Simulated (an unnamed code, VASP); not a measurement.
One calculation of CdS, two programs

```
Cd S
1.0
     4.19682    0.00000    0.00000
    -2.09841    3.63455    0.00000
     0.00000    0.00000    6.82972
Cd S
2 2
Direct
  0.66667 0.33333 0.50023
  0.33333 0.66667 0.00023
  0.66667 0.33333 0.87677
  0.33333 0.66667 0.37677
```

Alike in both runs: functional PBE; k mesh 9 × 9 × 4; occupations gaussian, width 0.02 eV; no spin polarisation.

The unnamed code relaxed the structure, and its values are those at the end. VASP's run is a single point on that final structure, the one shown.

|  | VASP | unnamed code |
| --- | --- | --- |
| version | VASP 6.6.1 | unnamed code |
| potentials or method | VASP PAW PBE potentials, release 64 (Cd, S) | scalar-relativistic, plane waves, PAW |
| plane-wave cutoff (eV) | 500 | 420 |
| valence electrons in the cell | 36 | 52 |

VASP gave:

```
gap on the k mesh at the Fermi level (eV) : 1.11
least direct gap on the mesh (eV)         : 1.11
pressure (GPa)                            : 0.3
```

Q: Estimate the unnamed code's values.

A: gap on the k mesh at the Fermi level (eV): 1.11; least direct gap on the mesh (eV): 1.11; pressure (GPa): 0.0.

VASP's potentials hold 36 valence electrons a cell and the unnamed code's 52, so a difference there can come from the potentials and not from the codes.

Time and hardware:

- unnamed code: 13 s of wall time on 4 threads of an Arm Neoverse V1, started by `dft run input.yaml --threads 4 --pin off --max-ram 10240MiB --backend cpu --events-out ev --progress --plain --runs-dir out`.

Each run was timed once on a host shared with other jobs, which can slow it. The unnamed code's time covers its whole relaxation, of 4 steps. The unnamed code was a development build.
